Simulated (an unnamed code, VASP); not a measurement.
## Two plane-wave programs on WS2

INCAR

```
SYSTEM = WS2
ALGO = Normal ; EDIFF = 1E-6
ENCUT = 520 ; GGA = PE
ISIF = 2 ; ISMEAR = 0
IVDW = 12 ; LASPH = .True.
LCHARG = .True. ; LELF = .True.
LREAL = .False. ; LVHAR = .True.
LWAVE = .False. ; NBANDS = 20
NELM = 60 ; PREC = Accurate
SIGMA = 0.05
```

KPOINTS

```
k-points
0
Gamma
  12 12 12
  0 0 0
```

The input POSCAR:

```
WS2
1.0
    1.5628000000      0.9022830007      6.0395756060
   -1.5628000000      0.9022830007      6.0395756060
    0.0000000000     -1.8045660014      6.0395756060
W S
1 2
Direct
    0.9993440419      0.9993440419      0.9993440419
    0.7527816504      0.7527816504      0.7527816504
    0.5791743077      0.5791743077      0.5791743077
```

Input for the unnamed code:

```yaml
crystal:
  lattice:
    - [1.5628, 0.9022830007, 6.039575606]
    - [-1.5628, 0.9022830007, 6.039575606]
    - [0.0, -1.8045660014, 6.039575606]
  atoms:
    - { symbol: W, position: [0.9993440419, 0.9993440419, 0.9993440419] }
    - { symbol: S, position: [0.7527816504, 0.7527816504, 0.7527816504] }
    - { symbol: S, position: [0.5791743077, 0.5791743077, 0.5791743077] }
basis:
  ecutwfc: 420
kpoints:
  mp_grid: { grid: [12, 12, 12] }
hamiltonian:
  xc: pbe
  pseudopotentials: { kind: paw, paw: { folder: soft_1 } }
  dispersion: d3bj
scf:
  occupations: { method: gaussian, width: 0.05 }
output:
  forces: true
  stress: true
  eigenvalues: true
```

Alike in both runs: task single point; functional PBE; dispersion D3(BJ); k mesh 12 × 12 × 12; occupations gaussian, width 0.05 eV; no spin polarisation.

|  | VASP | unnamed code |
| --- | --- | --- |
| version | VASP 6.6.1 | unnamed code |
| potentials or method | VASP PAW PBE potentials, release 64 (W_sv, S) | scalar-relativistic, plane waves, PAW |
| plane-wave cutoff (eV) | 520 | 420 |
| valence electrons in the cell | 26 | 26 |

|  | VASP | unnamed code | unnamed code less VASP |
| --- | --- | --- | --- |
| gap on the k mesh at the Fermi level (eV) | 0.94 | 0.92 | -0.017 |
| least direct gap on the mesh (eV) | 2.04 | 2.04 | -0.003 |
| pressure (GPa) | 3.4 | 3.5 | +0.06 |
| traceless stress, the component that is largest in VASP (GPa) | -1.11 | -1.11 | +0.003 |
| rms of the force components (eV/Å) | 0.109 | 0.108 | -0.0004 |

Atom by atom the forces differ by 0.000 eV/Å (rms over components).

Neither program's run includes spin-orbit coupling.

Cost of the runs:

|  | unnamed code | VASP |
| --- | --- | --- |
| wall time | 17 s | not given |
| run on | 1 thread | 1 core |
| processor | Arm Neoverse V1 | Intel Xeon 6975P-C (Granite Rapids) |
| launch command | `dft run input.yaml --threads 1 --pin off --max-ram 2048MiB --backend cpu --events-out ev --progress --plain --runs-dir out` | `mpirun -np 1 vasp_std > vasp.out` |

Each time is that of a single run on a host shared with other jobs, which can slow it. A run may also have computed things that aren't shown. The unnamed code was a development build.
